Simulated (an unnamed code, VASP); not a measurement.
# Ti3Al in VASP and in the unnamed code

File INCAR:

```
SYSTEM = Ti3Al
PREC = Accurate
ENCUT = 520
EDIFF = 1E-6
ISMEAR = 0
SIGMA = 0.15
LREAL = .False.
LASPH = .True.
NELM = 60
ALGO = Fast
ISIF = 2
LWAVE = .False.
LCHARG = .False.
GGA = PE
NBANDS = 28
```

The input KPOINTS:

```
regular mesh
0
Gamma
  15 15 6
  0 0 0
```

File POSCAR:

```
Ti3Al
1.0
    2.9297375378      0.0000000000      0.0000000000
   -1.4648687689      2.5372271341      0.0000000000
    0.0000000000      0.0000000000      9.2315308735
Ti Al
3 1
Direct
    0.6563737279      0.4665496290      0.0000000000
    0.3365832034      0.6246052435      0.7504575700
    0.3365832034      0.6246052435      0.2495424300
    0.6733960471      0.2462383685      0.5000000000
```

Input for the unnamed code:

```yaml
crystal:
  lattice:
    - [2.9297375378, 0.0, 0.0]
    - [-1.4648687689, 2.5372271341, 0.0]
    - [0.0, 0.0, 9.2315308735]
  atoms:
    - { symbol: Ti, position: [0.6563737279, 0.466549629, 0.0] }
    - { symbol: Ti, position: [0.3365832034, 0.6246052435, 0.75045757] }
    - { symbol: Ti, position: [0.3365832034, 0.6246052435, 0.24954243] }
    - { symbol: Al, position: [0.6733960471, 0.2462383685, 0.5] }
basis:
  ecutwfc: 520.0
kpoints:
  mp_grid: { grid: [15, 15, 6] }
hamiltonian:
  xc: pbe
  pseudopotentials: { kind: paw, paw: { folder: soft_1 } }
scf:
  occupations: { method: gaussian, width: 0.15 }
output:
  forces: true
  stress: true
  eigenvalues: true
```

Change from the starting cell: mode 4 frozen in at -0.225 Å and mode 5 at +0.338 Å (largest displacements).

Alike in both runs: task single point; functional PBE; k mesh 15 × 15 × 6; occupations gaussian, width 0.15 eV; no spin polarisation.

```csv
,VASP,unnamed code
version,VASP 6.6.1,unnamed code
potentials or method,"VASP PAW PBE potentials, release 64 (Ti_sv, Al)","scalar-relativistic, plane waves, PAW"
plane-wave cutoff (eV),520,520
valence electrons in the cell,39,39
```

VASP gave:

* gap on the k mesh at the Fermi level (eV): none
* pressure (GPa): -0.6
* traceless stress, the component that is largest in VASP (GPa): -1.56
* rms of the force components (eV/Å): 0.254

Problem. Which values does the unnamed code return?

Solution. gap on the k mesh at the Fermi level (eV): none; pressure (GPa): -0.4; traceless stress, the component that is largest in VASP (GPa): -1.55; rms of the force components (eV/Å): 0.253.

Atom by atom the forces differ by 0.002 eV/Å (rms over components). A gap of «none» marks a metal or a gap that the smearing closes. The functional is the same, so the differences come from potentials, cutoffs and numerics.

How long it took:

|  | VASP | unnamed code |
| --- | --- | --- |
| wall time | not given | 71 s |
| run on | 1 core | 2 threads |
| processor | AMD EPYC 9R45 (Zen 5) | Arm Neoverse N1 |
| launch command | `mpirun -np 1 vasp_std > vasp.out` | `dft run input.yaml --threads 2 --pin off --max-ram 4096MiB --backend cpu --events-out ev --progress --plain --runs-dir out` |

Each run was timed once on a shared host, so it is rough. A run may also have computed things that aren't shown. The unnamed code was a development build.
